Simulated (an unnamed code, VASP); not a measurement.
## ZnO2: VASP beside the unnamed code

The input INCAR:

```
  ALGO = Normal
  EDIFF = 1E-6
  ENCUT = 600
  GGA = CA
  GGA_COMPAT = False
  ISIF = 2
  ISMEAR = 0
  LASPH = True
  LCHARG = False
  LREAL = False
  LWAVE = False
  NBANDS = 60
  NELM = 120
  PREC = Accurate
  SIGMA = 0.05
```

KPOINTS

```
k-points
0
Gamma
  6 6 6
```

The input POSCAR:

```
ZnO2
1.0
    4.8654236729      0.0000000000      0.0000000000
    0.0000000000      4.8654236729      0.0000000000
    0.0000000000      0.0000000000      4.8654236729
Zn O
4 8
Direct
    0.0000000000      0.5000000000      0.5000000000
    0.5000000000      0.5000000000      0.0000000000
    0.5000000000      0.0000000000      0.5000000000
    0.0000000000      0.0000000000      0.0000000000
    0.4124106084      0.0875893916      0.9124106084
    0.0875893916      0.9124106084      0.4124106084
    0.9124106084      0.4124106084      0.0875893916
    0.5875893916      0.5875893916      0.5875893916
    0.4124106084      0.4124106084      0.4124106084
    0.0875893916      0.5875893916      0.9124106084
    0.9124106084      0.0875893916      0.5875893916
    0.5875893916      0.9124106084      0.0875893916
```

Input for the unnamed code:

```yaml
crystal:
  lattice:
    - [4.8654236729, 0.0, 0.0]
    - [0.0, 4.8654236729, 0.0]
    - [0.0, 0.0, 4.8654236729]
  atoms:
    - { symbol: Zn, position: [0.0, 0.5, 0.5] }
    - { symbol: Zn, position: [0.5, 0.5, 0.0] }
    - { symbol: Zn, position: [0.5, 0.0, 0.5] }
    - { symbol: Zn, position: [0.0, 0.0, 0.0] }
    - { symbol: O, position: [0.4124106094, 0.0875893906, 0.9124106094] }
    - { symbol: O, position: [0.0875893906, 0.9124106094, 0.4124106094] }
    - { symbol: O, position: [0.9124106094, 0.4124106094, 0.0875893906] }
    - { symbol: O, position: [0.5875893906, 0.5875893906, 0.5875893906] }
    - { symbol: O, position: [0.4124106094, 0.4124106094, 0.4124106094] }
    - { symbol: O, position: [0.0875893906, 0.5875893906, 0.9124106094] }
    - { symbol: O, position: [0.9124106094, 0.0875893906, 0.5875893906] }
    - { symbol: O, position: [0.5875893906, 0.9124106094, 0.0875893906] }
basis:
  ecutwfc: 520.0
kpoints:
  mp_grid: { grid: [6, 6, 6] }
hamiltonian:
  xc: lda
  pseudopotentials: { kind: paw, paw: { folder: soft_1 } }
scf:
  occupations: { method: gaussian, width: 0.05 }
output:
  forces: true
  stress: true
  eigenvalues: true
```

Alike in both runs: task single point; functional LDA; k mesh 6 × 6 × 6; occupations gaussian, width 0.05 eV; no spin polarisation.

```csv
,VASP,unnamed code
version,VASP 6.6.1,unnamed code
potentials or method,"VASP PAW LDA potentials, release 64 (Zn, O), cutoff 600 eV","scalar-relativistic, plane waves, PAW"
valence electrons in the cell,96,96
```

|  | VASP | unnamed code | unnamed code less VASP |
| --- | --- | --- | --- |
| gap on the k mesh at the Fermi level (eV) | 2.18 | 2.20 | +0.016 |
| least direct gap on the mesh (eV) | 2.33 | 2.35 | +0.020 |
| pressure (GPa) | -5.6 | -6.8 | -1.27 |
| rms of the force components (eV/Å) | 0.003 | 0.120 | +0.1163 |

LDA's correlation is that of Perdew and Zunger in VASP and of Perdew and Wang (1992) in the unnamed code. Atom by atom the forces differ by 0.123 eV/Å (rms over components). One of these differences is far larger than is usual between the two programs; its cause wasn't traced.

Time and hardware:

- unnamed code: 4.7 s of wall time on 4 threads of an Arm Neoverse V1, started by `dft run input.yaml --threads 4 --pin off --max-ram 8192MiB --backend cpu --events-out ev --progress --plain --runs-dir out`.

Each time is that of a single run on a shared host, so it is rough. A run may also have computed things that aren't shown. The unnamed code was a development build. These times show the scale of the cost.
